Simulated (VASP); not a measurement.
A run of VASP 6.6.1 is set up as follows.

INCAR

```
ALGO = Normal ; EDIFF = 1E-8
ENCUT = 520 ; GGA = PS
GGA_COMPAT = F ; ISIF = 2
ISMEAR = -1 ; LASPH = T
LCHARG = F ; LEFG = T
LREAL = F ; LWAVE = F
NBANDS = 16 ; NELM = 120
PREC = Accurate ; SIGMA = 0.05
```

Contents of KPOINTS:

```
k-points
0
Gamma
  14 14 13
```

POSCAR

```
WC
1.0
    2.9005014360      0.0000000000      0.0000000000
   -1.4502507180      2.5119079273      0.0000000000
    0.0000000000      0.0000000000      2.8572900000
W C
1 1
Direct
    0.0000000000      0.0000000000      0.0000000000
    0.6666666667      0.3333333333      0.5000000000
```

Potentials or basis: VASP PAW PBE potentials, release 64 (W_sv, C).

Command:

```bash
$ cat potpaw_PBE.64/W_sv/POTCAR potpaw_PBE.64/C/POTCAR > POTCAR
$ mpirun -np 1 vasp_std > vasp.out
```

Question: Predict the pressure.

Answer: -3.8 GPa.

Question: What does it give for the band gap on the k mesh?

Answer: Zero (bands 9 and 10 overlap by 1.26 eV).

Electric field gradients, principal values (V/Å²):
```csv
atom,least,middle,greatest (by size)
1 W,59.661,59.661,-119.322
2 C,-0.023,-0.024,0.047
```

Caveat: the cell differs from its parent crystal (zz strain of +1 %); the stress differs along the axes, from -9 to -1 GPa; without QUAD_EFG the Cq values of the log hold for a quadrupole moment of 1 mb, not for the nuclei; the PAW data sets were made with another functional, which shifts forces and pressure a little; spin-orbit coupling is left out, which moves the levels of the heavy elements.

Timing: the VASP run behind this (2 atoms in its input) took 20 s on one MPI rank of Intel Xeon 8481C. The host was shared with other jobs.
